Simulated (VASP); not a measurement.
Runs of VASP 6.6.1 on Ga. The structure is that of space group Cmce (No. 64), or close to it. The cells are those of the table. 

```tsv
level	cell	k mesh	smearing	grid for exact exchange (PRECFOCK)	share of exact exchange	screening parameter	gap on the mesh (eV)	pressure (GPa)	largest force (eV/Å)
PBE	a = 4.510, b = 4.510, c = 4.546 Å, angles 90.0, 90.0, 118.4°, 4 atoms	8 × 8 × 7	gaussian 0.1 eV	-	-	-	none	0.1	0.01
PBE	a = 4.684, b = 4.684, c = 4.721 Å, angles 90.0, 90.0, 118.4°, 4 atoms	11 × 11 × 9	fermi-dirac 0.1 eV	-	-	-	none	-4.0	0.08
PBE	a = 4.510, b = 4.510, c = 4.546 Å, angles 90.0, 90.0, 118.4°, 4 atoms	8 × 8 × 7	gaussian 0.2 eV	-	-	-	none	0.1	-
PBE	a = 4.510, b = 4.510, c = 4.546 Å, angles 90.0, 90.0, 118.4°, 4 atoms	8 × 8 × 7	gaussian 0.3 eV	-	-	-	none	0.1	0.01
HSE06	a = 4.510, b = 4.510, c = 4.546 Å, angles 90.0, 90.0, 118.4°, 4 atoms	4 × 4 × 4	fermi-dirac 0.1 eV	Normal	0.25	0.2079 1/Å	none	(a)	0.12
```

Alike in all rows: task single point; potentials or basis VASP PAW PBE potentials, release 64 (Ga_d); no spin polarisation; cutoff (eV) 520.

Problem. Fill in the values left out.

Solution. (a) -1.8.

Caveats: some runs use coarse meshes; the cell stands under tension (at least some runs); so wide a smearing shifts energies and pressures (at least some runs); the PAW data sets were made with another functional, which shifts forces and pressure a little (at least some runs).

A k mesh can miss the band edges, and the runs leave out spin-orbit coupling on Ga.

A gap of «none» marks levels without a gap at the run's occupations.

Wall times with 4 atoms in the input: PBE single point (4 runs), 3.3 to 10 min each on one MPI rank; HSE06 single point, 84 min on 4 MPI ranks. They ran on AMD EPYC 7R13 (Zen 3) or Intel Xeon Platinum 8259CL (Skylake/Cascade Lake). Launch command of the longest: `mpirun -np 4 vasp_std > vasp.out`. This isn't a like-for-like benchmark. The hosts were shared with other jobs.
